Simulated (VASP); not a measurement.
Crystal: Li.

```
Li
1.0
     3.51000    0.00000    0.00000
     0.00000    3.51000    0.00000
     0.00000    0.00000    3.51000
Li
2
Direct
  0.00000 0.00000 0.00000
  0.50000 0.50000 0.50000
```

- Program: VASP 6.6.1
- Task: relaxation of volume and atoms at fixed shape
- Functional: PBE
- Potentials or basis: VASP PAW PBE potentials, release 64 (Li_sv)
- Cutoff: 600 eV
- k mesh: 12 × 12 × 12
- Occupations: fermi-dirac, width 0.1 eV
- Spin: no spin polarisation

At the start: pressure -0.9 GPa; volume 21.62 Å³/atom.

**Question.** Where does the relaxation end?

**Answer.** Over 3 steps the energy falls by 4.5 meV/atom and the volume is 20.15 Å³/atom (-6.8 %); space group Im-3m (No. 229, to 0.1 Å) before and after.

Step by step:
```tsv
step	energy change (eV)	largest force (eV/Å)	pressure (GPa)	volume (Å³)
1	0.0000	0.0000	-0.89	43.24
2	-0.0037	0.0000	-0.70	42.50
3	-0.0091	0.0000	-0.06	40.31
```

Final structure:
```cif
data_structure
_symmetry_space_group_name_H-M 'P 1'
_symmetry_Int_Tables_number 1
_cell_length_a 3.4287
_cell_length_b 3.4287
_cell_length_c 3.4287
_cell_angle_alpha 90.000
_cell_angle_beta 90.000
_cell_angle_gamma 90.000
_cell_volume 40.31
loop_
_atom_site_label
_atom_site_type_symbol
_atom_site_fract_x
_atom_site_fract_y
_atom_site_fract_z
_atom_site_occupancy
Li1 Li 0.00000 0.00000 0.00000 1
Li2 Li 0.50000 0.50000 0.50000 1
```

Caveat: the cutoff is under 1.25 times the usual one of these potentials, so pressure, stress and relaxed cells hold a basis-set (Pulay) error.

Timing: the PBE cell relaxation behind this (2 atoms in its input) took 48 s (wall time) on one MPI rank of virtual AMD Turin. Launch command: `mpirun -np 1 vasp_std > vasp.out`. The host was shared with other jobs, which can slow a run.
